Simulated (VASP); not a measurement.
# Ti in VASP: further runs

Runs on Ti. Level: LDA. Tasks: single point.

All numbers are computed with VASP 6.6.1; they aren't measurements. Logs are shortened: lines on timing, memory, paths and dates and some standing lists are left out, and cuts for length are marked.

## Step 1: The cell of the first run

The cell holds a slab with vacuum, 3 atoms: a = 2.829 Å, b = 2.829 Å, c = 19.235 Å, α = 90.00°, β = 90.00°, γ = 90.00°.

## Step 2: Single point, LDA

The input, INCAR:

```
ALGO = Normal
DIPOL = 0.5 0.5 0.305
EDIFF = 1E-6
ENCUT = 400
GGA_COMPAT = F
IDIPOL = 3
ISIF = 2
ISMEAR = 0
LASPH = T
LCHARG = F
LDIPOL = T
LREAL = F
LWAVE = F
NBANDS = 25
NELM = 120
NELMDL = -8
PREC = Accurate
SIGMA = 0.1
```

The input, KPOINTS:

```
k-points
0
Gamma
  9 9 1
```

The input, POSCAR:

```
Ti
1.0
    2.8293575038      0.0000000000      0.0000000000
    0.0000000000      2.8293575038      0.0000000000
    0.0000000000      0.0000000000     19.2350534438
Ti
3
Direct
    0.5000000000      0.5000000000      0.2079536723
    0.0000000000      0.0000000000      0.3050337065
    0.5000000000      0.5000000000      0.4021331922
```

Potentials or basis: VASP PAW LDA potentials, release 64 (Ti_sv).

On the command line:

```bash
cat potpaw_LDA.64/Ti_sv/POTCAR > POTCAR
mpirun -np 1 vasp_std > vasp.out
```

OUTCAR:

```text
EDIFF = 1E-6
   ENCUT = 400
   ISIF = 2
   ISMEAR = 0
   LASPH = T
   LREAL = F
   NELM = 120
   NELMDL = -8
   PREC = Accurate

 ion  position               nearest neighbor table
   1  0.500  0.500  0.208-   2 2.74   2 2.74   2 2.74   2 2.74
   2  0.000  0.000  0.305-   1 2.74   1 2.74   1 2.74   1 2.74   3 2.74   3 2.74   3 2.74   3 2.74

   3  0.500  0.500  0.402-   2 2.74   2 2.74   2 2.74   2 2.74

  LATTYP: Found a simple tetragonal cell.
 ALAT       =     2.8293575038
 C/A-ratio  =     6.7983821125

  Lattice vectors:

 A1 = (   2.8293575038,   0.0000000000,   0.0000000000)
 A2 = (   0.0000000000,   2.8293575038,   0.0000000000)
 A3 = (   0.0000000000,   0.0000000000,  19.2350534438)

Analysis of symmetry for initial positions (statically):
=====================================================================
 Subroutine PRICEL returns:
 Original cell was already a primitive cell.

 Routine SETGRP: Setting up the symmetry group for a
 simple tetragonal supercell.

 Subroutine GETGRP returns: Found  8 space group operations
 (whereof  8 operations were pure point group operations)
 out of a pool of 16 trial point group operations.

The static configuration has the point symmetry C_4v.

Analysis of symmetry for dynamics (positions and initial velocities):
=====================================================================
 Subroutine PRICEL returns:
 Original cell was already a primitive cell.

 Routine SETGRP: Setting up the symmetry group for a
 simple tetragonal supercell.

 Subroutine GETGRP returns: Found  8 space group operations
 (whereof  8 operations were pure point group operations)
 out of a pool of 16 trial point group operations.

The dynamic configuration has the point symmetry C_4v.

 Subroutine INISYM returns: Found  8 space group operations
 (whereof  8 operations are pure point group operations),
 and found     1 'primitive' translations

----------------------------------------------------------------------------------------

                                     Primitive cell

  volume of cell :     153.9817

  direct lattice vectors                    reciprocal lattice vectors
     2.829357504  0.000000000  0.000000000     0.353437131  0.000000000  0.000000000
     0.000000000  2.829357504  0.000000000     0.000000000  0.353437131  0.000000000
     0.000000000  0.000000000 19.235053444     0.000000000  0.000000000  0.051988418

  length of vectors
     2.829357504  2.829357504 19.235053444     0.353437131  0.353437131  0.051988418

  position of ions in fractional coordinates (direct lattice)
     0.500000000  0.500000000  0.207953672
     0.000000000  0.000000000  0.305033706
     0.500000000  0.500000000  0.402133192

  ion indices of the primitive-cell ions
   primitive index   ion index
                 1           1
                 2           2
                 3           3

----------------------------------------------------------------------------------------

 KPOINTS: k-points

Automatic generation of k-mesh.
 Grid dimensions read from file:
 generate k-points for:    9    9    1

 Generating k-lattice:

  Cartesian coordinates                     Fractional coordinates (reciprocal lattice)
     0.039270792  0.000000000  0.000000000     0.111111111  0.000000000  0.000000000
     0.000000000  0.039270792  0.000000000     0.000000000  0.111111111  0.000000000
     0.000000000  0.000000000  0.051988418     0.000000000  0.000000000  1.000000000

  Length of vectors
     0.039270792  0.039270792  0.051988418

  Shift w.r.t. Gamma in fractional coordinates (k-lattice)
     0.000000000  0.000000000  0.000000000

 Subroutine IBZKPT returns following result:
 ===========================================

 Found     15 irreducible k-points:

 Following reciprocal coordinates:
            Coordinates               Weight
  0.000000  0.000000  0.000000      1.000000
  0.111111  0.000000  0.000000      4.000000
  0.222222  0.000000  0.000000      4.000000
  0.333333  0.000000  0.000000      4.000000
  0.444444  0.000000  0.000000      4.000000
  0.111111  0.111111  0.000000      4.000000
  0.222222  0.111111  0.000000      8.000000
  0.333333  0.111111  0.000000      8.000000
  0.444444  0.111111  0.000000      8.000000
  0.222222  0.222222  0.000000      4.000000
  0.333333  0.222222  0.000000      8.000000
  0.444444  0.222222  0.000000      8.000000
  0.333333  0.333333  0.000000      4.000000
  0.444444  0.333333  0.000000      8.000000
  0.444444  0.444444  0.000000      4.000000
   k-points           NKPTS =     15   k-points in BZ     NKDIM =     15   number of bands    NBANDS=     25
   number of dos      NEDOS =    301   number of ions     NIONS =      3
   total plane-waves  NPLWV =  40824
   dimension x,y,z NGX =    18 NGY =   18 NGZ =  126
   dimension x,y,z NGXF=    36 NGYF=   36 NGZF=  252
   ions per type =               3
   NGX,Y,Z   is equivalent  to a cutoff of  10.58, 10.58, 10.89 a.u.
   NGXF,Y,Z  is equivalent  to a cutoff of  21.15, 21.15, 21.78 a.u.
 SYSTEM =  unknown system
   PREC   = accura    normal or accurate (medium, high low for compatibility)
   ISTART =      0    job   : 0-new  1-cont  2-samecut
   ICHARG =      2    charge: 1-file 2-atom 10-const
   ISPIN  =      1    spin polarized calculation?
   LNONCOLLINEAR =      F non collinear calculations
   LSORBIT =      F    spin-orbit coupling
   LASPH  =      T    aspherical Exc in radial PAW
   ENCUT  =  400.0 eV  29.40 Ry    5.42 a.u.   4.61  4.61 31.37*2*pi/ulx,y,z
   NELM   =    120;   NELMIN=  2; NELMDL= -8     # of ELM steps
   EDIFF  = 0.1E-05   stopping-criterion for ELM
   LREAL  =      F    real-space projection
   EDIFFG = 0.1E-04   stopping-criterion for IOM
   NSW    =      0    number of steps for IOM
   IBRION =     -1    ionic relax: 0-MD 1-quasi-New 2-CG
   NFREE  =      0    steps in history (QN), initial steepest desc. (CG)
   ISIF   =      2    stress and relaxation
   ISYM   =      2    0-nonsym 1-usesym 2-fastsym
   POTIM  = 0.5000    time-step for ionic-motion
   TEBEG  =    0.0;   TEEND  =   0.0 temperature during run
   PSTRESS=    0.0 pullay stress
   NELECT =      36.0000    total number of electrons
   NUPDOWN=      -1.0000    fix difference up-down
   EMIN   =  10.00;   EMAX   =-10.00  energy-range for DOS
   EFERMI =   0.00;   METHOD = LEGACY
   ISMEAR =     0;   SIGMA  =   0.10  broadening in eV -4-tet -1-fermi 0-gaus
   EFERMI_NEDOS =   21; number of points for ismear=-14 and -15
   IALGO  =     38    algorithm
   IMIX   =      4    mixing-type and parameters
     AMIX     =   0.40;   BMIX     =  1.00
     AMIX_MAG =   1.60;   BMIX_MAG =  1.00
  volume/ion in A,a.u.               =      51.33       346.37
  Fermi-wavevector in a.u.,A,eV,Ry     =   1.008523  1.905833 13.838750  1.017119
  Thomas-Fermi vector in A             =   2.141396
   LORBIT       =      0    0 simple, 1 ext, 2 COOP (PROOUT), +10 PAW based schemes
   GGA     = CA    functional components
   LHFCALC =     F    Hartree Fock is set to
   AEXX    =    0.0000 exact exchange contribution
   IVDW    =     0    specifies the selected vdW correction
   LEPSILON=     F    determine dielectric tensor
   LRPA    =     F    only Hartree local field effects (RPA)
 non-spin polarized calculation
 Gauss-broadening in eV      SIGMA  =   0.10
  energy-cutoff  :      400.00
  volume of cell :      153.98
 maximum number of plane-waves:      2851
   NGX =  9   NGY =  9   NGZ = 63

 dipolmoment           0.000000      0.000000     -0.000083 electrons x Angstroem

 number of electron      36.0000038 magnetization

 dipolmoment           0.000000      0.000000      0.000018 electrons x Angstroem

 Free energy of the ion-electron system (eV)
  ---------------------------------------------------
  ext. energy  EPLUGINS =         0.00000000
  ---------------------------------------------------
  free energy    TOTEN  =       -23.60879685 eV

  energy without entropy =      -23.57085648  energy(sigma->0) =      -23.58982666

 E-fermi :  -0.0072     XC(G=0):  -4.9325

 val. band max:       -0.0182212221   @ k =   0.3333   0.2222   0.0000
 cond. band min:       0.0294482795   @ k =   0.3333   0.0000   0.0000
 fundamental gap:      0.0476695016
 Fermi energy:        -0.0072458485

 k-point     1 :       0.0000    0.0000    0.0000
  band No.  band energies     occupation
      1     -56.0130      2.00000
      2     -55.9797      2.00000
      3     -55.5461      2.00000
      4     -32.8966      2.00000
      5     -32.7302      2.00000
      6     -32.4031      2.00000
[... 17 lines left out ...]
     24       2.1402      0.00000
     25       2.7319      0.00000

 k-point     2 :       0.1111    0.0000    0.0000
  band No.  band energies     occupation
      1     -56.0026      2.00000
      2     -55.9727      2.00000
      3     -55.5427      2.00000
      4     -32.8800      2.00000
      5     -32.7461      2.00000
      6     -32.4482      2.00000
[... 17 lines left out ...]
     24       2.0294      0.00000
     25       2.1270      0.00000

 k-point     3 :       0.2222    0.0000    0.0000
  band No.  band energies     occupation
      1     -55.9755      2.00000
      2     -55.9546      2.00000
      3     -55.5339      2.00000
      4     -32.8448      2.00000
      5     -32.7985      2.00000
      6     -32.5863      2.00000
[... 17 lines left out ...]
     24       1.5254      0.00000
     25       1.9730      0.00000

 k-point     4 :       0.3333    0.0000    0.0000
  band No.  band energies     occupation
      1     -55.9439      2.00000
      2     -55.9339      2.00000
      3     -55.5245      2.00000
      4     -32.8755      2.00000
      5     -32.8691      2.00000
      6     -32.7004      2.00000
[... 17 lines left out ...]
     24       1.8945      0.00000
     25       2.0475      0.00000

 k-point     5 :       0.4444    0.0000    0.0000
  band No.  band energies     occupation
      1     -55.9227      2.00000
      2     -55.9205      2.00000
      3     -55.5189      2.00000
      4     -32.9502      2.00000
      5     -32.9293      2.00000
      6     -32.8020      2.00000
[... 17 lines left out ...]
     24       1.7730      0.00000
     25       2.3364      0.00000

 k-point     6 :       0.1111    0.1111    0.0000
  band No.  band energies     occupation
      1     -55.9923      2.00000
      2     -55.9654      2.00000
      3     -55.5386      2.00000
      4     -32.8633      2.00000
      5     -32.7545      2.00000
      6     -32.4613      2.00000
[... 17 lines left out ...]
     24       1.8462      0.00000
     25       2.1688      0.00000
[... 141 lines left out ...]
 k-point    12 :       0.4444    0.2222    0.0000
  band No.  band energies     occupation
      1     -55.8983      2.00000
      2     -55.8968      2.00000
      3     -55.4948      2.00000
      4     -32.8718      2.00000
      5     -32.8598      2.00000
      6     -32.8185      2.00000
[... 17 lines left out ...]
     24       1.8171      0.00000
     25       2.5877      0.00000

 k-point    13 :       0.3333    0.3333    0.0000
  band No.  band energies     occupation
      1     -55.8931      2.00000
      2     -55.8899      2.00000
      3     -55.4860      2.00000
      4     -32.8030      2.00000
      5     -32.7741      2.00000
      6     -32.7472      2.00000
[... 17 lines left out ...]
     24       2.0402      0.00000
     25       2.4244      0.00000

 k-point    14 :       0.4444    0.3333    0.0000
  band No.  band energies     occupation
      1     -55.8781      2.00000
      2     -55.8772      2.00000
      3     -55.4749      2.00000
      4     -32.8496      2.00000
      5     -32.8356      2.00000
      6     -32.8010      2.00000
[... 17 lines left out ...]
     24       2.6157      0.00000
     25       2.8030      0.00000

 k-point    15 :       0.4444    0.4444    0.0000
  band No.  band energies     occupation
      1     -55.8649      2.00000
      2     -55.8643      2.00000
      3     -55.4618      2.00000
      4     -32.8812      2.00000
      5     -32.8812      2.00000
      6     -32.7541      2.00000
[... 17 lines left out ...]
     24       3.2845      0.00000
     25       3.5081      0.00000

------------------------ aborting loop because EDIFF is reached ----------------------------------------

 vacuum level on the upper side and lower side of the slab       (xc-potential included)        -0.213        -0.214

  FORCE on cell =-STRESS in cart. coord.  units (eV):
  Direction    XX          YY          ZZ          XY          YZ          ZX
  --------------------------------------------------------------------------------------
  -------------------------------------------------------------------------------------
  Total       -1.8770102     -1.8770102     -0.3050238      0.0000000     -0.0000000      0.0000000
  in kB      -19.5302662    -19.5302662     -3.1737683      0.0000000     -0.0000000      0.0000000
  external PRESSURE =     -14.0781002 kB  Pullay stress =       0.0000000 kB

 VOLUME and BASIS-vectors are now :
 -----------------------------------------------------------------------------
  energy-cutoff  :      400.00
  volume of cell :      153.98
      direct lattice vectors                 reciprocal lattice vectors
     2.829357504  0.000000000  0.000000000     0.353437131  0.000000000  0.000000000
     0.000000000  2.829357504  0.000000000     0.000000000  0.353437131  0.000000000
     0.000000000  0.000000000 19.235053444     0.000000000  0.000000000  0.051988418

 POSITION                                       TOTAL-FORCE (eV/Angst)
 -----------------------------------------------------------------------------------
      1.41468      1.41468      4.00000         0.000000     -0.000000     -0.003635
      0.00000      0.00000      5.86734         0.000000      0.000000      0.001144
      1.41468      1.41468      7.73505         0.000000     -0.000000      0.002491
 -----------------------------------------------------------------------------------
    total drift:                                0.000000      0.000000      0.000961

  FREE ENERGIE OF THE ION-ELECTRON SYSTEM (eV)
  ---------------------------------------------------
  free  energy   TOTEN  =       -23.6087968473 eV

  energy  without entropy=      -23.5708564767  energy(sigma->0) =      -23.58982666

 vacuum level on the upper side and lower side of the slab         4.065         4.066
```

Wall time 71 s (1 thread of Intel Xeon 8481C, shared host); peak memory 0.17 GiB.

What came out:

| Property | Result |
| --- | --- |
| Free energy | -23.6088 eV |
| Largest force | 0.004 eV/Å |
| Band gap on the k mesh | zero (bands 18 and 19 overlap by 0.30 eV) |

Forces in eV/Å, atoms in the order of the input:
```
Ti   0.000  0.000 -0.004
Ti   0.000  0.000  0.001
Ti   0.000  0.000  0.002
```

Levels at points of the mesh, in eV from the Fermi level:
| k point | band 15 | band 16 | band 17 | band 18 | band 19 | band 20 | band 21 | band 22 |
| --- | --- | --- | --- | --- | --- | --- | --- | --- |
| (0.00, 0.00, 0.00) | -2.80 | -1.83 | -0.75 | -0.05 | 0.06 | 0.71 | 1.15 | 1.15 |

## Step 3: Single point, LDA

This run uses another cell than the first one.

The input, INCAR:

```
PREC = Accurate
ENCUT = 400
EDIFF = 1E-6
ISMEAR = 0
SIGMA = 0.1
LREAL = F
LASPH = T
NELM = 120
ALGO = Normal
ISIF = 2
LWAVE = F
LCHARG = F
LDIPOL = T
IDIPOL = 3
DIPOL = 0.5 0.5 0.493
GGA = CA
NBANDS = 25
GGA_COMPAT = F
NELMDL = -8
```

The input, KPOINTS:

```
regular mesh
0
Gamma
  10 10 1
```

The input, POSCAR:

```
Ti
1.0
    2.8293575038      0.0000000000      0.0000000000
    0.0000000000      2.8293575038      0.0000000000
    0.0000000000      0.0000000000     18.0013157547
Ti
3
Direct
    0.5000000000      0.5000000000      0.3888604642
    0.0000000000      0.0000000000      0.4925939731
    0.5000000000      0.5000000000      0.5963482665
```

Potentials or basis: VASP PAW LDA potentials, release 64 (Ti_sv).

On the command line:

```bash
cat potpaw_LDA.64/Ti_sv/POTCAR > POTCAR
mpirun -np 1 vasp_std > vasp.out
```

It took 64 s on 1 thread of Intel Xeon 8481C, shared host; peak memory 0.18 GiB.

The run converged. Its results:

```yaml
Free_energy: -23.6125 eV
Largest_force: 0.009 eV/Å
Band_gap_on_the_k_mesh: zero (bands 18 and 19 overlap by 0.41 eV)
```

Forces on the atoms (eV/Å):
```
Ti   0.000  0.000 -0.009
Ti   0.000  0.000  0.002
Ti   0.000  0.000  0.007
```

Levels at points of the mesh, in eV from the Fermi level:
```tsv
k point	band 15	band 16	band 17	band 18	band 19	band 20	band 21	band 22
(0.00, 0.00, 0.00)	-2.79	-1.81	-0.73	-0.04	0.06	0.72	1.16	1.16
(0.50, 0.00, 0.00)	-1.43	-0.34	0.00	0.05	0.82	0.82	0.89	0.91
(0.50, 0.50, 0.00)	-1.54	-1.51	-1.51	-0.12	-0.12	2.14	2.42	2.42
```

The gap in the log of VASP goes by the Fermi energy; the results here count the filled bands.